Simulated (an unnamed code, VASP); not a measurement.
**SnO in VASP and in the unnamed code**

INCAR

```
ALGO     = Normal         # electronic algorithm
DIPOL    = 0.5 0.5 0.410
EDIFF    = 1E-6           # SCF threshold, eV
ENCUT    = 520            # plane-wave cutoff, eV
GGA      = PE             # functional
GGA_COMPAT= F            
IDIPOL   = 3            
ISIF     = 2              # what is computed and relaxed
ISMEAR   = 0              # smearing method
IVDW     = 12             # dispersion correction
LASPH    = T              # aspherical terms in the spheres
LCHARG   = T              # write CHGCAR
LDIPOL   = T            
LELF     = T              # ELF
LREAL    = F              # projectors in reciprocal space
LVACPOTAV= T            
LVHAR    = T            
LWAVE    = F              # write WAVECAR
NBANDS   = 50             # bands
NELM     = 120            # most SCF steps
NELMDL   = -8           
PREC     = Accurate       # precision mode
SIGMA    = 0.05           # smearing width, eV
```

KPOINTS

```
k-points
0
Gamma
  7 8 1
```

File POSCAR:

```
SnO
1.0
    3.9397257363      0.0000000000      0.0000000000
    0.0000000000      3.3762903393      0.0000000000
    0.0000000000      0.0000000000     22.8268120960
Sn O
4 4
Direct
    0.1289479772      0.2500000000      0.3138154385
    0.6289479772      0.7500000000      0.1971365945
    1.2956146439      0.9166666667      0.6232500638
    0.7956146439      0.4166666667      0.5065712198
    0.4310520228      0.7500000000      0.2846288094
   -0.0689479772      0.2500000000      0.2263232236
    0.9935105983      0.4166666667      0.5940634347
    1.4935105983      0.9166666667      0.5357578490
```

Input for the unnamed code:

```yaml
crystal:
  lattice:
    - [3.9397257363, 0.0, 0.0]
    - [0.0, 3.3762903393, 0.0]
    - [0.0, 0.0, 22.826812096]
  atoms:
    - { symbol: Sn, position: [0.1289479772, 0.25, 0.3138154385] }
    - { symbol: Sn, position: [0.6289479772, 0.75, 0.1971365945] }
    - { symbol: O, position: [0.4310520228, 0.75, 0.2846288094] }
    - { symbol: O, position: [-0.0689479772, 0.25, 0.2263232236] }
    - { symbol: Sn, position: [1.2956146439, 0.9166666667, 0.6232500638] }
    - { symbol: Sn, position: [0.7956146439, 0.4166666667, 0.5065712198] }
    - { symbol: O, position: [0.9935105983, 0.4166666667, 0.5940634347] }
    - { symbol: O, position: [1.4935105983, 0.9166666667, 0.535757849] }
basis:
  ecutwfc: 420
kpoints:
  mp_grid: { grid: [7, 8, 1] }
hamiltonian:
  xc: pbe
  pseudopotentials: { kind: paw, paw: { folder: soft_1 } }
  dispersion: d3bj
scf:
  occupations: { method: gaussian, width: 0.05 }
output:
  forces: true
  eigenvalues: true
efield:
  axis: 3
  dipole_correction: true
  ramp_width: 0.04
```

Alike in both runs: task single point; functional PBE; dispersion D3(BJ); k mesh 7 × 8 × 1; occupations gaussian, width 0.05 eV; no spin polarisation.

|  | VASP | unnamed code |
| --- | --- | --- |
| version | VASP 6.6.1 | unnamed code |
| potentials or method | VASP PAW PBE potentials, release 64 (Sn_d, O), cutoff 520 eV | scalar-relativistic, plane waves, PAW |
| valence electrons in the cell | 80 | 80 |

The unnamed code gave:

* gap on the k mesh at the Fermi level (eV): 2.33
* least direct gap on the mesh (eV): 2.46
* rms of the force components (eV/Å): 0.016

Q: Estimate VASP's values.

A: gap on the k mesh at the Fermi level (eV): 2.32; least direct gap on the mesh (eV): 2.45; rms of the force components (eV/Å): 0.047.

Cost of the runs:

|  | VASP | unnamed code |
| --- | --- | --- |
| wall time | not given | 11 s |
| run on | 1 core | 2 threads |
| processor | Intel Xeon 8259CL | Intel Xeon 6975P-C (Granite Rapids) |
| launch command | `mpirun -np 1 vasp_std > vasp.out` | `dft run input.yaml --threads 2 --pin off --max-ram 6144MiB --backend cpu --events-out ev --progress --plain --runs-dir out` |

Each time is that of a single run on a host shared with other jobs, which can slow it. A run may also have computed things that aren't shown. The unnamed code was a development build. These times show the scale of the cost.
